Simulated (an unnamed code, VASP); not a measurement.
**Pb in VASP and in the unnamed code**

Contents of INCAR:

```
SYSTEM = Pb
  ALGO = Normal
  EDIFF = 1E-6
  ENCUT = 520
  GGA = PE
  ISIF = 2
  ISMEAR = -1
  LASPH = .True.
  LCHARG = .False.
  LREAL = .False.
  LWAVE = .False.
  NBANDS = 21
  NELM = 60
  PREC = Accurate
  SIGMA = 0.05
```

The input KPOINTS:

```
k-points
0
Gamma
  14 14 14
  0 0 0
```

The input POSCAR:

```
Pb
1.0
   -3.0398653938      3.0398653938      1.6214450092
    3.0398653938     -3.0398653938      1.6214450092
    3.0398653938      3.0398653938     -1.6214450092
Pb
2
Direct
   -0.3750000000     -0.1250000000     -0.2500000000
    0.3750000000      0.1250000000      0.2500000000
```

Input for the unnamed code:

```yaml
crystal:
  lattice:
    - [-3.0398653938, 3.0398653938, 1.6214450092]
    - [3.0398653938, -3.0398653938, 1.6214450092]
    - [3.0398653938, 3.0398653938, -1.6214450092]
  atoms:
    - { symbol: Pb, position: [-0.375, -0.125, -0.25] }
    - { symbol: Pb, position: [0.375, 0.125, 0.25] }
kpoints:
  mp_grid: { grid: [14, 14, 14] }
scf:
  occupations: { method: fermi_dirac, width: 0.05 }
hamiltonian:
  xc: pbe
  pseudopotentials: { kind: all_electron, lapw: { basis_error: 0.001 } }
output:
  forces: true
  stress: true
  eigenvalues: true
  populations: true
```

Change from the starting cell: volume scaled by 0.9, LAPW.

Alike in both runs: task single point; functional PBE; k mesh 14 × 14 × 14; occupations fermi-dirac, width 0.05 eV; no spin polarisation.

```csv
,VASP,unnamed code
version,VASP 6.6.1,unnamed code
potentials or method,"VASP PAW PBE potentials, release 64 (Pb_d), cutoff 520 eV","all-electron LAPW, scalar-relativistic"
```

|  | VASP | unnamed code | unnamed code less VASP |
| --- | --- | --- | --- |
| pressure (GPa) | 5.0 | 5.0 | +0.07 |

The unnamed code ran all-electron here, and VASP with PAW potentials.

Spin-orbit coupling is off throughout.

How long it took:

- unnamed code: 96 s of wall time on 1 thread of an Arm Neoverse V1, started by `dft run input.yaml --threads 1 --pin off --max-ram 2048MiB --backend cpu --events-out ev --progress --plain --runs-dir out`.

Each run was timed once on a shared host, so it is rough. A run may also have computed things that aren't shown. The unnamed code was a development build. These times show the scale of the cost.
